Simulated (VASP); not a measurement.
A run of VASP 6.6.1:

File INCAR:

```
PREC = Accurate ; ENCUT = 520
EDIFF = 1E-8 ; ISMEAR = -1
SIGMA = 0.08 ; LREAL = False
LASPH = True ; NELM = 150
ALGO = Normal ; ISIF = 2
LWAVE = False ; LCHARG = False
ISPIN = 2 ; MAGMOM = 1.5
LORBIT = 11 ; LMAXMIX = 4
GGA = PE ; LEFG = True
NBANDS = 15
```

The input KPOINTS:

```
regular mesh
0
Gamma
  18 18 18
```

The input POSCAR:

```
Ni
1.0
    0.0000000000      1.7941120022      1.7941120022
    1.7941120022      0.0000000000      1.7941120022
    1.7941120022      1.7941120022      0.0000000000
Ni
1
Direct
    0.0000000000      0.0000000000      0.0000000000
```

Potentials or basis: VASP PAW PBE potentials, release 64 (Ni).

Launch:

```sh
$ cat potpaw_PBE.64/Ni/POTCAR > POTCAR
$ mpirun -np 1 vasp_std > vasp.out
```

Hardware: 1 thread of Intel(R) Xeon(R) Platinum 8559C (Emerald Rapids), on a shared host.

How long does it take, and how much memory?

Run time: 47 s on 1 thread of Intel(R) Xeon(R) Platinum 8559C (Emerald Rapids), on a shared host, peak memory 0.17 GiB. Counts: scf iterations 16, k points 195.
